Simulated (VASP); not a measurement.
# ZnO (P6_3mc) in VASP: single point with LDA

Aim: the single point of ZnO with LDA.

Everything below comes from runs of VASP 6.6.1. Logs are shortened: lines on timing, memory, paths and dates and some standing lists are left out, and cuts for length are marked.

### 1 The cell of the first run

The structure is hexagonal, space group P6_3mc (No. 186). The conventional cell has a = 3.187 Å, b = 3.187 Å, c = 5.152 Å, α = 90.00°, β = 90.00°, γ = 120.00°. Zn (site symmetry 3m) has 4 O at 1.94 to 1.95 Å within 2.6 Å. O (site symmetry 3m) has 4 Zn at 1.94 to 1.95 Å within 2.6 Å.

### 2 Single point, LDA

Contents of INCAR:

```
SYSTEM = ZnO
PREC = Accurate
ENCUT = 600
EDIFF = 1E-6
ISMEAR = 0
SIGMA = 0.01
LREAL = .FALSE.
LASPH = .TRUE.
NELM = 120
ALGO = Normal
ISIF = 2
LWAVE = .FALSE.
LCHARG = .TRUE.
GGA = CA
LELF = .TRUE.
LVHAR = .TRUE.
NBANDS = 26
GGA_COMPAT = .FALSE.
```

Contents of KPOINTS:

```
Automatic mesh
0
G
  12 12 6
  0 0 0
```

Contents of POSCAR:

```
ZnO
1.0
    3.1871440039      0.0000000000      0.0000000000
   -1.5935720020      2.7601476729      0.0000000000
    0.0000000000      0.0000000000      5.1522601561
Zn O
2 2
Direct
    0.6666666667      0.3333333333      0.5009539595
    0.3333333333      0.6666666667      0.0009539595
    0.6666666667      0.3333333333      0.8793560405
    0.3333333333      0.6666666667      0.3793560405
```

Potentials or basis: VASP PAW LDA potentials, release 64 (Zn, O).

Started as:

```console
$ cat potpaw_LDA.64/Zn/POTCAR potpaw_LDA.64/O/POTCAR > POTCAR
$ mpirun -np 1 vasp_std > vasp.out
```

OUTCAR:

```text
SYSTEM = ZnO
   PREC = Accurate
   ENCUT = 600
   EDIFF = 1E-6
   ISMEAR = 0
   LREAL = .FALSE.
   LASPH = .TRUE.
   NELM = 120
   ISIF = 2
   GGA = CA

 ion  position               nearest neighbor table
   1  0.667  0.333  0.501-   4 1.94   4 1.94   4 1.94   3 1.95
   2  0.333  0.667  0.001-   3 1.94   3 1.94   3 1.94   4 1.95
   3  0.667  0.333  0.879-   2 1.94   2 1.94   2 1.94   1 1.95
   4  0.333  0.667  0.379-   1 1.94   1 1.94   1 1.94   2 1.95

  LATTYP: Found a hexagonal cell.
 ALAT       =     3.1871440039
 C/A-ratio  =     1.6165758905

  Lattice vectors:

 A1 = (   3.1871440039,   0.0000000000,   0.0000000000)
 A2 = (  -1.5935720020,   2.7601476729,   0.0000000000)
 A3 = (   0.0000000000,   0.0000000000,   5.1522601561)

Analysis of symmetry for initial positions (statically):
=====================================================================
 Subroutine PRICEL returns:
 Original cell was already a primitive cell.

 Routine SETGRP: Setting up the symmetry group for a
 hexagonal supercell.

 Subroutine GETGRP returns: Found 12 space group operations
 (whereof  6 operations were pure point group operations)
 out of a pool of 24 trial point group operations.

The static configuration has the point symmetry C_3v.
 The point group associated with its full space group is C_6v.

Analysis of symmetry for dynamics (positions and initial velocities):
=====================================================================
 Subroutine PRICEL returns:
 Original cell was already a primitive cell.

 Routine SETGRP: Setting up the symmetry group for a
 hexagonal supercell.

 Subroutine GETGRP returns: Found 12 space group operations
 (whereof  6 operations were pure point group operations)
 out of a pool of 24 trial point group operations.

The dynamic configuration has the point symmetry C_3v.
 The point group associated with its full space group is C_6v.

 Subroutine INISYM returns: Found 12 space group operations
 (whereof  6 operations are pure point group operations),
 and found     1 'primitive' translations

----------------------------------------------------------------------------------------

                                     Primitive cell

  volume of cell :      45.3244

  direct lattice vectors                    reciprocal lattice vectors
     3.187144004  0.000000000  0.000000000     0.313760533  0.181149728  0.000000000
    -1.593572002  2.760147673  0.000000000     0.000000000  0.362299456  0.000000000
     0.000000000  0.000000000  5.152260156     0.000000000  0.000000000  0.194089578

  length of vectors
     3.187144004  3.187144004  5.152260156     0.362299456  0.362299456  0.194089578

  position of ions in fractional coordinates (direct lattice)
     0.666666667  0.333333333  0.500953960
     0.333333333  0.666666667  0.000953960
     0.666666667  0.333333333  0.879356040
     0.333333333  0.666666667  0.379356040

  ion indices of the primitive-cell ions
   primitive index   ion index
                 1           1
                 2           2
                 3           3
                 4           4

----------------------------------------------------------------------------------------

 KPOINTS: Automatic mesh

Automatic generation of k-mesh.
 Grid dimensions read from file:
 generate k-points for:   12   12    6

 Generating k-lattice:

  Cartesian coordinates                     Fractional coordinates (reciprocal lattice)
     0.026146711  0.015095811  0.000000000     0.083333333  0.000000000  0.000000000
     0.000000000  0.030191621  0.000000000     0.000000000  0.083333333  0.000000000
     0.000000000  0.000000000  0.032348263     0.000000000  0.000000000  0.166666667

  Length of vectors
     0.030191621  0.030191621  0.032348263

  Shift w.r.t. Gamma in fractional coordinates (k-lattice)
     0.000000000  0.000000000  0.000000000

 Subroutine IBZKPT returns following result:
 ===========================================

 Found     76 irreducible k-points:

 Following reciprocal coordinates:
            Coordinates               Weight
  0.000000  0.000000  0.000000      1.000000
  0.083333 -0.000000  0.000000      6.000000
  0.166667  0.000000  0.000000      6.000000
  0.250000 -0.000000  0.000000      6.000000
  0.333333  0.000000  0.000000      6.000000
  0.416667  0.000000  0.000000      6.000000
[... 16 lines left out ...]
  0.250000 -0.000000  0.166667     12.000000
  0.333333  0.000000  0.166667     12.000000
 [... further k-points ...]
   k-points           NKPTS =     76   k-points in BZ     NKDIM =     76   number of bands    NBANDS=     26
   number of dos      NEDOS =    301   number of ions     NIONS =      4
   total plane-waves  NPLWV =  32928
   dimension x,y,z NGX =    28 NGY =   28 NGZ =   42
   dimension x,y,z NGXF=    56 NGYF=   56 NGZF=   84
   ions per type =               2   2
   NGX,Y,Z   is equivalent  to a cutoff of  14.61, 14.61, 13.55 a.u.
   NGXF,Y,Z  is equivalent  to a cutoff of  29.21, 29.21, 27.10 a.u.
 SYSTEM =  ZnO
   PREC   = accura    normal or accurate (medium, high low for compatibility)
   ISTART =      0    job   : 0-new  1-cont  2-samecut
   ICHARG =      2    charge: 1-file 2-atom 10-const
   ISPIN  =      1    spin polarized calculation?
   LNONCOLLINEAR =      F non collinear calculations
   LSORBIT =      F    spin-orbit coupling
   LASPH  =      T    aspherical Exc in radial PAW
   ENCUT  =  600.0 eV  44.10 Ry    6.64 a.u.   6.37  6.37 10.29*2*pi/ulx,y,z
   NELM   =    120;   NELMIN=  2; NELMDL= -5     # of ELM steps
   EDIFF  = 0.1E-05   stopping-criterion for ELM
   LREAL  =      F    real-space projection
   EDIFFG = 0.1E-04   stopping-criterion for IOM
   NSW    =      0    number of steps for IOM
   IBRION =     -1    ionic relax: 0-MD 1-quasi-New 2-CG
   NFREE  =      0    steps in history (QN), initial steepest desc. (CG)
   ISIF   =      2    stress and relaxation
   ISYM   =      2    0-nonsym 1-usesym 2-fastsym
   POTIM  = 0.5000    time-step for ionic-motion
   TEBEG  =    0.0;   TEEND  =   0.0 temperature during run
   PSTRESS=    0.0 pullay stress
   NELECT =      36.0000    total number of electrons
   NUPDOWN=      -1.0000    fix difference up-down
   EMIN   =  10.00;   EMAX   =-10.00  energy-range for DOS
   EFERMI =   0.00;   METHOD = LEGACY
   ISMEAR =     0;   SIGMA  =   0.01  broadening in eV -4-tet -1-fermi 0-gaus
   EFERMI_NEDOS =   21; number of points for ismear=-14 and -15
   IALGO  =     38    algorithm
   IMIX   =      4    mixing-type and parameters
     AMIX     =   0.40;   BMIX     =  1.00
     AMIX_MAG =   1.60;   BMIX_MAG =  1.00
  volume/ion in A,a.u.               =      11.33        76.47
  Fermi-wavevector in a.u.,A,eV,Ry     =   1.516114  2.865039 31.274357  2.298600
  Thomas-Fermi vector in A             =   2.625547
   LORBIT       =      0    0 simple, 1 ext, 2 COOP (PROOUT), +10 PAW based schemes
   GGA     = CA    functional components
   LHFCALC =     F    Hartree Fock is set to
   AEXX    =    0.0000 exact exchange contribution
   IVDW    =     0    specifies the selected vdW correction
   LEPSILON=     F    determine dielectric tensor
   LRPA    =     F    only Hartree local field effects (RPA)
 non-spin polarized calculation
 Gauss-broadening in eV      SIGMA  =   0.01
  energy-cutoff  :      600.00
  volume of cell :       45.32
 maximum number of plane-waves:      1538
 NGX is ok and might be reduce to    28

 number of electron      35.9999996 magnetization

 Free energy of the ion-electron system (eV)
  ---------------------------------------------------
  ext. energy  EPLUGINS =         0.00000000
  ---------------------------------------------------
  free energy    TOTEN  =       -21.16174702 eV

  energy without entropy =      -21.16174702  energy(sigma->0) =      -21.16174702

 E-fermi :   1.4860     XC(G=0): -11.7255

 val. band max:        1.3502193594   @ k =   0.0000   0.0000   0.0000
 cond. band min:       2.1598113610   @ k =   0.0000   0.0000   0.0000
 fundamental gap:      0.8095920016
 Fermi energy:         1.4859852432

 k-point     1 :       0.0000    0.0000    0.0000
  band No.  band energies     occupation
      1     -16.8740      2.00000
      2     -16.0308      2.00000
      3      -4.7746      2.00000
      4      -4.6820      2.00000
      5      -4.6820      2.00000
      6      -4.6443      2.00000
[... 18 lines left out ...]
     25      15.6622      0.00000
     26      15.6622      0.00000

 k-point     2 :       0.0833   -0.0000    0.0000
  band No.  band energies     occupation
      1     -16.8291      2.00000
      2     -16.0104      2.00000
      3      -4.7503      2.00000
      4      -4.6979      2.00000
      5      -4.6578      2.00000
      6      -4.6155      2.00000
[... 18 lines left out ...]
     25      15.5154      0.00000
     26      15.7638      0.00000

 k-point     3 :       0.1667    0.0000    0.0000
  band No.  band energies     occupation
      1     -16.7027      2.00000
      2     -15.9561      2.00000
      3      -4.8696      2.00000
      4      -4.5945      2.00000
      5      -4.5838      2.00000
      6      -4.5491      2.00000
[... 18 lines left out ...]
     25      15.4901      0.00000
     26      15.8608      0.00000

 k-point     4 :       0.2500   -0.0000    0.0000
  band No.  band energies     occupation
      1     -16.5187      2.00000
      2     -15.8871      2.00000
      3      -4.9994      2.00000
      4      -4.6163      2.00000
      5      -4.5171      2.00000
      6      -4.4145      2.00000
[... 18 lines left out ...]
     25      14.8214      0.00000
     26      15.6983      0.00000
[... 496 lines left out ...]
      1     -16.6547      2.00000
      2     -16.0081      2.00000
      3      -4.9103      2.00000
      4      -4.7551      2.00000
      5      -4.5839      2.00000
      6      -4.5510      2.00000
[... 18 lines left out ...]
     25      14.6155      0.00000
     26      15.6322      0.00000

 k-point    23 :       0.2500   -0.0000    0.1667
  band No.  band energies     occupation
      1     -16.4769      2.00000
      2     -15.9296      2.00000
      3      -5.0354      2.00000
      4      -4.7545      2.00000
      5      -4.5017      2.00000
      6      -4.4346      2.00000
[... 18 lines left out ...]
     25      14.8216      0.00000
     26      15.5625      0.00000

 k-point    24 :       0.3333    0.0000    0.1667
  band No.  band energies     occupation
      1     -16.2815      2.00000
      2     -15.8611      2.00000
      3      -5.1053      2.00000
      4      -4.7975      2.00000
      5      -4.4327      2.00000
      6      -4.2939      2.00000
[... 18 lines left out ...]
     25      14.8622      0.00000
     26      15.5402      0.00000

 [... further k-points ...]

------------------------ aborting loop because EDIFF is reached ----------------------------------------

  FORCE on cell =-STRESS in cart. coord.  units (eV):
  Direction    XX          YY          ZZ          XY          YZ          ZX
  --------------------------------------------------------------------------------------
  -------------------------------------------------------------------------------------
  Total        0.2481621      0.2481621      0.2576568     -0.0000000     -0.0000000      0.0000000
  in kB        8.7723173      8.7723173      9.1079440     -0.0000000     -0.0000000      0.0000000
  external PRESSURE =       8.8841929 kB  Pullay stress =       0.0000000 kB

 VOLUME and BASIS-vectors are now :
 -----------------------------------------------------------------------------
  energy-cutoff  :      600.00
  volume of cell :       45.32
      direct lattice vectors                 reciprocal lattice vectors
     3.187144004  0.000000000  0.000000000     0.313760533  0.181149728  0.000000000
    -1.593572002  2.760147673  0.000000000     0.000000000  0.362299456  0.000000000
     0.000000000  0.000000000  5.152260156     0.000000000  0.000000000  0.194089578

 POSITION                                       TOTAL-FORCE (eV/Angst)
 -----------------------------------------------------------------------------------
      1.59357      0.92005      2.58105        -0.000000      0.000000     -0.000063
     -0.00000      1.84010      0.00492         0.000000     -0.000000     -0.000063
      1.59357      0.92005      4.53067        -0.000000      0.000000      0.000063
     -0.00000      1.84010      1.95454         0.000000     -0.000000      0.000063
 -----------------------------------------------------------------------------------
    total drift:                               -0.000000     -0.000000     -0.000575

  FREE ENERGIE OF THE ION-ELECTRON SYSTEM (eV)
  ---------------------------------------------------
  free  energy   TOTEN  =       -21.1617470185 eV

  energy  without entropy=      -21.1617470185  energy(sigma->0) =      -21.16174702
```

It took 1.7 min on 1 thread of Intel Xeon 8481C, shared host; peak memory 0.21 GiB.

Results:

| Property | Result |
| --- | --- |
| Free energy | -21.1617 eV |
| Pressure | 0.9 GPa |
| Band gap on the k mesh | 0.81 eV |
